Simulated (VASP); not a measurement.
# SnB17N18 (a cell with a defect) in VASP: notebook, part 2 of 3

VASP 6.6.1. Earlier steps stand in the parts before.

**3. Single point, PBE**

Input file INCAR:

```
SYSTEM = SnB17N18
PREC = Accurate ; ENCUT = 520
EDIFF = 1E-6 ; ISMEAR = -1
SIGMA = 0.01 ; LREAL = Auto
LASPH = .TRUE. ; NELM = 120
ALGO = Normal ; ISIF = 2
LWAVE = .FALSE. ; LCHARG = .FALSE.
GGA = PE ; NBANDS = 102
GGA_COMPAT = .FALSE.
```

Input file KPOINTS:

```
Automatic mesh
0
Gamma
  1 1 1
  0.25 0.25 0.25
```

Input file POSCAR:

```
SnB17N18
1.0
    7.4650312809      0.0000000000      0.0000000000
   -3.7325156404      6.4649067293      0.0000000000
    0.0000000000      0.0000000000      6.4954828800
B N Sn
17 18 1
Direct
    0.0856696132      0.2100881314      0.2524381567
    0.2433108893      0.1200915058      0.7348811588
    0.0855181289      0.5430139529      0.2475909277
    0.2428872512      0.4593706127      0.7366039858
    0.0856250227      0.8771630083      0.2454014347
    0.2422984053      0.7895944349      0.7898382008
    0.4178555226      0.2086974571      0.2234912552
    0.5732181835      0.1182967678      0.7678497240
    0.4179625530      0.5436140412      0.2265500965
    0.4191169320      0.8766780929      0.2404199527
    0.5731353416      0.7915529989      0.7706944476
    0.7532575057      0.2105157838      0.2410017888
    0.9118481239      0.1242247151      0.7675272706
    0.7600196761      0.5476227849      0.1452965841
    0.9151519436      0.4573089321      0.8257734028
    0.7533727800      0.8775918070      0.2412237086
    0.9154698606      0.7949873193      0.8267082736
    0.1328650179      0.2343636264      0.7358451423
    0.1967890596      0.0998332763      0.2449672769
    0.1318769162      0.5664398674      0.7832843151
    0.1970148213      0.4328263857      0.2500736491
    0.1323938180      0.9022500572      0.7871431157
    0.1966922684      0.7661402343      0.2482345386
    0.4585587137      0.2092303618      0.6978292053
    0.5299863813      0.0994131997      0.2315040747
    0.4597372631      0.5832997689      0.7068138208
    0.5292786874      0.4323363707      0.2070807839
    0.4636960632      0.8997532896      0.7975008290
    0.5300693212      0.7659608993      0.2343939723
    0.7992599541      0.2356170528      0.7870557946
    0.8630987980      0.0996028814      0.2606037833
    0.8173172444      0.5769671505      0.8987981214
    0.8634255164      0.4321395719      0.2320292687
    0.7993224520      0.8995683387      0.7870531628
    0.8635623073      0.7671416500      0.2327818805
    0.6503664280      0.4943820738      0.5772012355
```

Potentials or basis: VASP PAW PBE potentials, release 64 (B, N, Sn_d).

Started as:

```sh
$ cat potpaw_PBE.64/B/POTCAR potpaw_PBE.64/N/POTCAR potpaw_PBE.64/Sn_d/POTCAR > POTCAR
$ mpirun -np 1 vasp_std > vasp.out
```

OUTCAR:

```text
SYSTEM = SnB17N18
   PREC = Accurate
   ENCUT = 520
   EDIFF = 1E-6
   ISMEAR = -1
   LREAL = Auto
   LASPH = .TRUE.
   NELM = 120
   ISIF = 2
   GGA = PE

 ion  position               nearest neighbor table
   1  0.086  0.210  0.252-  19 1.43  31 1.44  21 1.44
   2  0.243  0.120  0.735-  24 1.42  22 1.45  18 1.45
   3  0.086  0.543  0.248-  21 1.43  33 1.44  23 1.44
   4  0.243  0.459  0.737-  26 1.42  20 1.44  18 1.45
   5  0.086  0.877  0.245-  23 1.44  35 1.44  19 1.44
   6  0.242  0.790  0.790-  28 1.43  22 1.44  20 1.44
   7  0.418  0.209  0.223-  25 1.43  19 1.44  27 1.45
   8  0.573  0.118  0.768-  24 1.41  28 1.43  30 1.47  36 2.85
   9  0.418  0.544  0.227-  21 1.44  29 1.44  27 1.44
  10  0.419  0.877  0.240-  29 1.43  23 1.44  25 1.44
  11  0.573  0.792  0.771-  26 1.41  28 1.42  34 1.47  36 2.85
  12  0.753  0.211  0.241-  31 1.43  33 1.43  25 1.44
  13  0.912  0.124  0.768-  18 1.44  30 1.45  34 1.46
  14  0.760  0.548  0.145-  33 1.52  35 1.53  27 1.54  32 1.64  36 2.89
  15  0.915  0.457  0.826-  20 1.43  30 1.46  32 1.49  36 2.67
  16  0.753  0.878  0.241-  35 1.43  31 1.44  29 1.44
  17  0.915  0.795  0.827-  22 1.43  34 1.45  32 1.49  36 2.67
  18  0.133  0.234  0.736-  13 1.44   2 1.45   4 1.45
[... 262 lines left out ...]
      2     -16.6227      2.00000
      3     -16.5585      2.00000
      4     -16.4513      2.00000
      5     -16.3591      2.00000
      6     -14.2352      2.00000
[... 541 lines left out ...]
     88       9.8717      0.00000
     89      10.1131      0.00000
 [bands above 89 left out]

------------------------ aborting loop because EDIFF is reached ----------------------------------------

  FORCE on cell =-STRESS in cart. coord.  units (eV):
  Direction    XX          YY          ZZ          XY          YZ          ZX
  --------------------------------------------------------------------------------------
  -------------------------------------------------------------------------------------
  Total       23.9525534     25.7022478      9.9231326     -2.6718861      0.7953896      1.5788754
  in kB      122.4213208    131.3639961     50.7170564    -13.6559896      4.0652302      8.0696202
  external PRESSURE =     101.5007911 kB  Pullay stress =       0.0000000 kB

 VOLUME and BASIS-vectors are now :
 -----------------------------------------------------------------------------
  energy-cutoff  :      520.00
  volume of cell :      313.48
      direct lattice vectors                 reciprocal lattice vectors
     7.465031281  0.000000000  0.000000000     0.133957912  0.077340636  0.000000000
    -3.732515640  6.464906729  0.000000000     0.000000000  0.154681273  0.000000000
     0.000000000  0.000000000  6.495482880     0.000000000  0.000000000  0.153953142

 POSITION                                       TOTAL-FORCE (eV/Angst)
 -----------------------------------------------------------------------------------
     -0.14463      1.35820      1.63971        -0.176027      0.138570      0.014871
      1.36808      0.77638      4.77341         0.054798     -0.039502     -0.003607
     -1.38841      3.51053      1.60822        -0.203128      0.100420     -0.007895
      0.09855      2.96979      4.78460         0.221611     -0.026976     -0.092357
     -2.63483      5.67078      1.59400        -0.131143      0.102644      0.023402
     -1.13841      5.10465      5.13038         0.146565     -0.067010      0.005355
[... 28 lines left out ...]
      3.58315      4.95950      1.51203         0.119230     -0.095588     -0.025454
      3.00972      3.19613      3.74920         0.030135     -0.063260      0.008502
 -----------------------------------------------------------------------------------
    total drift:                               -0.003130     -0.012919      0.005447

  FREE ENERGIE OF THE ION-ELECTRON SYSTEM (eV)
  ---------------------------------------------------
  free  energy   TOTEN  =      -305.7544880554 eV

  energy  without entropy=     -305.7407879448  energy(sigma->0) =     -305.74763800
```

OSZICAR:

```text
N       E                     dE             d eps       ncg     rms          rms(c)
DAV:   1     0.129242437034E+04    0.12924E+04   -0.73759E+04  1224   0.158E+03
DAV:   2    -0.151785277308E+03   -0.14442E+04   -0.13428E+04  1392   0.397E+02
DAV:   3    -0.330087168542E+03   -0.17830E+03   -0.17275E+03  1424   0.155E+02
DAV:   4    -0.338657824696E+03   -0.85707E+01   -0.84700E+01  1448   0.362E+01
DAV:   5    -0.339001721434E+03   -0.34390E+00   -0.34290E+00  1584   0.686E+00    0.341E+01
DAV:   6    -0.308257167318E+03    0.30745E+02   -0.81205E+01  1752   0.539E+01    0.145E+01
DAV:   7    -0.306331181686E+03    0.19260E+01   -0.11369E+01  1488   0.107E+01    0.970E+00
DAV:   8    -0.305774045795E+03    0.55714E+00   -0.20100E+00  1464   0.490E+00    0.204E+00
DAV:   9    -0.305746605153E+03    0.27441E-01   -0.24851E-01  1512   0.213E+00    0.755E-01
DAV:  10    -0.305752934373E+03   -0.63292E-02   -0.39762E-02  1512   0.735E-01    0.367E-01
DAV:  11    -0.305753649780E+03   -0.71541E-03   -0.53418E-03  1616   0.313E-01    0.115E-01
DAV:  12    -0.305754346247E+03   -0.69647E-03   -0.12739E-03  1376   0.146E-01    0.562E-02
DAV:  13    -0.305754453744E+03   -0.10750E-03   -0.12978E-04  1488   0.428E-02    0.305E-02
DAV:  14    -0.305754480622E+03   -0.26877E-04   -0.28563E-05  1480   0.197E-02    0.121E-02
DAV:  15    -0.305754487486E+03   -0.68644E-05   -0.84445E-06  1424   0.104E-02    0.293E-03
DAV:  16    -0.305754488055E+03   -0.56927E-06   -0.58349E-07   952   0.335E-03
   1 F= -.30575449E+03 E0= -.30574764E+03  d E =-.137001E-01
```

stdout:

```text
POSCAR found type information on POSCAR B N Sn
 POSCAR found :  3 types and      36 ions
 scaLAPACK will be used
 LDA part: xc-table for (Slater+PW92), standard interpolation
 POSCAR, INCAR and KPOINTS ok, starting setup
 FFT: planning ... GRIDC
 FFT: planning ... GRID_SOFT
 FFT: planning ... GRID
 WAVECAR not read
 entering main loop
```

It took 12 min on 1 thread of Intel Xeon 8259CL, shared host; peak memory 0.45 GiB.

Results:

| Quantity | Value |
| --- | --- |
| Free energy | -305.7545 eV |
| Pressure | 10.2 GPa |
| Largest force | 0.254 eV/Å |
| Band gap on the k mesh | zero (an odd number of electrons rules out a gap without spin polarisation) |

Forces in eV/Å, atoms in the order of the input:
```
B   -0.176  0.139  0.015
B    0.055 -0.040 -0.004
B   -0.203  0.100 -0.008
B    0.222 -0.027 -0.092
B   -0.131  0.103  0.023
B    0.147 -0.067  0.005
B   -0.141  0.052  0.028
B    0.117 -0.093  0.007
B   -0.185  0.087 -0.029
B   -0.191  0.134 -0.007
B    0.203 -0.139 -0.037
B   -0.191  0.113 -0.063
B    0.103 -0.071  0.035
B   -0.087  0.030 -0.024
B    0.122 -0.025 -0.028
B   -0.173  0.126  0.024
B    0.077  0.008  0.027
N   -0.086  0.017  0.031
N    0.190 -0.098  0.052
N   -0.211  0.072  0.083
N    0.195 -0.128 -0.047
N   -0.084  0.023 -0.106
N    0.153 -0.094  0.011
N   -0.020  0.100  0.066
N    0.148 -0.088  0.017
N   -0.164  0.076  0.046
N    0.123 -0.027 -0.013
N   -0.218  0.099 -0.053
N    0.174 -0.092 -0.027
N   -0.123  0.087  0.022
N    0.192 -0.160 -0.045
N   -0.043 -0.094 -0.006
N    0.146 -0.072  0.079
N   -0.087  0.111  0.034
N    0.119 -0.096 -0.025
Sn   0.030 -0.063  0.009
```

Levels at points of the mesh, in eV from the Fermi level:
```
           k point  band 73  band 74  band 75  band 76  band 77  band 78  band 79  band 80  band 81  band 82
(0.25, 0.25, 0.25)    -2.07    -1.98    -1.83    -1.48    -1.37     0.00     2.74     2.91     3.49     3.56
```

Caveat: the k points lie up to 0.49 Å⁻¹ apart, too coarse for converged energies and pressures of a metal; spin-orbit coupling is left out, which moves the levels of the heavy elements; an odd number of electrons without spin polarisation forces a metal; a magnetic or distorted state may lie lower.

**4. Single point, PBE**

Input file INCAR:

```
ALGO = Normal
EDIFF = 1E-6
ENCUT = 520
GGA = PE
GGA_COMPAT = False
ISIF = 2
ISMEAR = -1
LASPH = True
LCHARG = False
LREAL = Auto
LWAVE = False
NBANDS = 102
NELECT = 154.0
NELM = 120
PREC = Accurate
SIGMA = 0.01
```

KPOINTS is that of step 3.

Input file POSCAR:

```
SnB17N18
1.0
    7.4650312809      0.0000000000      0.0000000000
   -3.7325156404      6.4649067293      0.0000000000
    0.0000000000      0.0000000000      6.4954828800
B N Sn
17 18 1
Direct
    0.1051970805      0.2094796168      0.2430496699
    0.2230708045      0.1188313270      0.7965551227
    0.1068240663      0.5439444382      0.2421240147
    0.2221477782      0.4594939481      0.7647030159
    0.1062198034      0.8754917629      0.2484729849
    0.2292874861      0.7909747431      0.8079791786
    0.4360266110      0.2028446522      0.2358506818
    0.5626932974      0.1187125934      0.7996128455
    0.4360521499      0.5464072575      0.2326850992
    0.4387161299      0.8753307850      0.2481975379
    0.5589047531      0.7945172368      0.7439812528
    0.7737117226      0.2095060222      0.2433489530
    0.8942888742      0.1216567054      0.7572330242
    0.7800725152      0.5467152320      0.2319113455
    0.9053010909      0.4596450514      0.7671360687
    0.7733414374      0.8771340192      0.2374510732
    0.9026681678      0.7948994757      0.7455455194
    0.1175638637      0.2342880637      0.7631181363
    0.2164782010      0.0987203409      0.2495313597
    0.1190368363      0.5683780477      0.8187296942
    0.2168022892      0.4322378959      0.2392934317
    0.1159335725      0.9001580268      0.8031418390
    0.2170097377      0.7656970917      0.2560808057
    0.4432231369      0.2197739176      0.8145639238
    0.5505599828      0.0985691354      0.2493313909
    0.4266837569      0.5842360133      0.6921510445
    0.5505083954      0.4322315907      0.2516012121
    0.4524515486      0.8999193495      0.8027275394
    0.5503554866      0.7657502240      0.2355585817
    0.7843179141      0.2342763353      0.7668922437
    0.8836115220      0.0989043725      0.2444033130
    0.8261827535      0.5848728741      0.6970594727
    0.8837876809      0.4321789158      0.2390033979
    0.7833221666      0.8991358600      0.7379785211
    0.8839762327      0.7659939434      0.2353301714
    0.5476404320      0.4253733444      0.5902230290
```

Started as:

```sh
$ cat potpaw_PBE.64/B/POTCAR potpaw_PBE.64/N/POTCAR potpaw_PBE.64/Sn_d/POTCAR > POTCAR
$ mpirun -np 1 vasp_std > vasp.out
```

It took 13 min on 1 thread of Intel Xeon 8259CL, shared host; peak memory 0.44 GiB.

The run converged. Its results:

```yaml
Free_energy: -310.7826 eV
Largest_force: 0.265 eV/Å
```

Forces on the atoms (eV/Å):
```
B   -0.189  0.123  0.012
B    0.012 -0.156  0.084
B   -0.215  0.108  0.020
B    0.205 -0.090 -0.116
B   -0.175  0.121 -0.033
B    0.120 -0.093  0.028
B   -0.131  0.065 -0.011
B    0.106 -0.118 -0.059
B   -0.186  0.113 -0.038
B   -0.183  0.111  0.010
B    0.156 -0.167 -0.082
B   -0.169  0.101 -0.032
B    0.090 -0.086  0.015
B   -0.136  0.089  0.006
B    0.127 -0.104  0.043
B   -0.206  0.116  0.013
B    0.153 -0.024  0.002
N   -0.063  0.038  0.021
N    0.172 -0.114  0.002
N   -0.230  0.126 -0.040
N    0.197 -0.132 -0.016
N   -0.172  0.123 -0.010
N    0.200 -0.129  0.009
N    0.060  0.160 -0.073
N    0.149 -0.092  0.011
N   -0.141  0.134  0.109
N    0.104 -0.083  0.019
N   -0.167  0.144  0.069
N    0.191 -0.099 -0.023
N   -0.091  0.106 -0.009
N    0.187 -0.113 -0.011
N   -0.141 -0.074 -0.068
N    0.202 -0.080  0.020
N   -0.076  0.073  0.038
N    0.173 -0.122  0.005
Sn   0.068  0.024  0.086
```

Levels at points of the mesh, in eV from the Fermi level:
| k point | band 74 | band 75 | band 76 | band 77 | band 78 | band 79 | band 80 | band 81 |
| --- | --- | --- | --- | --- | --- | --- | --- | --- |
| (0.25, 0.25, 0.25) | -0.78 | -0.56 | -0.42 | -0.25 | 2.52 | 3.84 | 4.14 | 4.50 |

Caveat: the cell carries a net charge on a neutralising background, which shifts energy and pressure; the cell is charged against a uniform background, so pressure and absolute levels hang on convention; spin-orbit coupling is left out, which moves the levels of the heavy elements.

[end of part 2 of 3]
